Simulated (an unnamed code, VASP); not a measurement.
# Two plane-wave programs on MgGaC6N6

```xyz
14
Lattice="0.0000 5.4786 5.4786 5.4786 0.0000 5.4786 5.4786 5.4786 0.0000" Properties=species:S:1:pos:R:3 pbc="T T T"
Mg    0.0000    0.0000    0.0000
Ga    5.4786    5.4786    5.4786
C     2.2809    5.4786    5.4786
C     5.4786    2.2809    5.4786
C     5.4786    5.4786    2.2809
C     8.6763    5.4786    5.4786
C     5.4786    8.6763    5.4786
C     5.4786    5.4786    8.6763
N     3.4461    5.4786    5.4786
N     5.4786    3.4461    5.4786
N     5.4786    5.4786    3.4461
N     7.5111    5.4786    5.4786
N     5.4786    7.5111    5.4786
N     5.4786    5.4786    7.5111
```

Alike in both runs: functional PBE; k mesh 6 × 6 × 6; occupations gaussian, width 0.1 eV; no spin polarisation.

The unnamed code relaxed the structure, and its values are those at the end. VASP's run is a single point on that final structure, the one shown.

```csv
,VASP,unnamed code
version,VASP 6.6.1,unnamed code
potentials or method,"VASP PAW PBE potentials, release 64 (Mg, Ga_d, C, N)","scalar-relativistic, plane waves, PAW"
plane-wave cutoff (eV),520,420
valence electrons in the cell,69,77
```

The unnamed code gave:

- gap on the k mesh at the Fermi level (eV): none
- pressure (GPa): 0.0
- rms of the force components (eV/Å): 0.000

Problem. What did VASP give for the same quantities?

Solution. gap on the k mesh at the Fermi level (eV): none; pressure (GPa): 0.4; rms of the force components (eV/Å): 0.224.

A gap of «none» marks a metal or a gap that the smearing closes. One of these differences is far larger than is usual between the two programs; its cause wasn't traced. VASP's potentials hold 69 valence electrons a cell and the unnamed code's 77, so a difference there can come from the potentials and not from the codes. The unnamed code's warnings: xc potential rough in thin density.

Noted on VASP's run: the standard files for N, O and F lose accuracy on very short bonds.

Cost of the runs:

- unnamed code: 101 s of wall time on 1 thread of an Intel Xeon Platinum 8259CL (Skylake/Cascade Lake), started by `dft run input.yaml --threads 1 --pin off --max-ram 2560MiB --backend cpu --events-out ev --progress --plain --runs-dir out`.

Each run was timed once on a host shared with other jobs, which can slow it. The unnamed code's time covers its whole relaxation, of 5 steps. The unnamed code was a development build. These times show the scale of the cost.
